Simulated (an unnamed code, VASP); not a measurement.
**Tl in VASP and in the unnamed code**

```
Tl
1.0
    -1.94551    1.94551    1.94551
     1.94551   -1.94551    1.94551
     1.94551    1.94551   -1.94551
Tl
1
Cartesian
  0.0000 0.0000 0.0000
```

Alike in both runs: task single point; functional LDA; k mesh 13 × 13 × 13; occupations fermi-dirac, width 0.1 eV; no spin polarisation.

|  | VASP | unnamed code |
| --- | --- | --- |
| version | VASP 6.6.1 | unnamed code |
| potentials or method | VASP PAW LDA potentials, release 64 (Tl_d), cutoff 520 eV | plane waves (420 eV) with PAW, scalar-relativistic |
| valence electrons in the cell | 13 | 13 |

```tsv
	VASP	unnamed code	unnamed code less VASP
pressure (GPa)	-2.6	-2.6	-0.06
```

LDA's correlation is that of Perdew and Zunger in VASP and of Perdew and Wang (1992) in the unnamed code.

Spin-orbit coupling is off throughout.

Time and hardware:

|  | VASP | unnamed code |
| --- | --- | --- |
| wall time | not given | 0.65 s |
| run on | 1 core | 2 threads |
| processor | Intel Xeon 6975P-C (Granite Rapids) | Intel Xeon 6975P-C (Granite Rapids) |
| launch command | `mpirun -np 1 vasp_std > vasp.out` | not recorded |

Each time is that of a single run on a host shared with other jobs, which can slow it. A run may also have computed things that aren't shown. The unnamed code was a development build. These times show the scale of the cost.
